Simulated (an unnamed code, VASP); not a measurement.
# ZnO in VASP and in the unnamed code

```
Zn O
1.0
     3.24940    0.00000    0.00000
    -1.62470    2.81406    0.00000
     0.00000    0.00000    5.20380
Zn O
2 2
Direct
  0.33333 0.66667 0.00000
  0.66667 0.33333 0.50000
  0.33333 0.66667 0.38300
  0.66667 0.33333 0.88300
```

Alike in both runs: task single point; functional LDA; k mesh 6 × 6 × 4; occupations gaussian, width 0.1 eV; no spin polarisation.

|  | VASP | unnamed code |
| --- | --- | --- |
| version | VASP 6.6.1 | unnamed code |
| potentials or method | VASP PAW LDA potentials, release 64 (Zn, O_h), cutoff 910 eV | scalar-relativistic, plane waves, PAW |
| valence electrons in the cell | 36 | 36 |

The unnamed code gave:

| Quantity | Value |
| --- | --- |
| gap on the k mesh at the Fermi level (eV) | 0.73 |
| least direct gap on the mesh (eV) | 0.73 |
| rms of the force components (eV/Å) | 0.037 |

Q: What did VASP give for the same quantities?

A: gap on the k mesh at the Fermi level (eV): 0.74; least direct gap on the mesh (eV): 0.74; rms of the force components (eV/Å): 0.039.

LDA's correlation is that of Perdew and Zunger in VASP and of Perdew and Wang (1992) in the unnamed code. Atom by atom the forces differ by 0.002 eV/Å (rms over components).

Noted on VASP's run: the cutoff is short for stress, so the pressure is rough.

Run times:

|  | VASP | unnamed code |
| --- | --- | --- |
| wall time | not given | 0.47 s |
| run on | 1 core | 2 threads |
| processor | Intel Xeon Platinum 8488C (Sapphire Rapids) | AMD EPYC 9R45 (Zen 5) |
| launch command | `mpirun -np 1 vasp_std > vasp.out` | `dft run input.yaml --threads 2 --pin off --max-ram 5120MiB --backend cpu --events-out ev --progress --plain --runs-dir out` |

Each run was timed once on a shared host, so it is rough. A time includes anything else that the run computed. The unnamed code was a development build. These times show the scale of the cost.
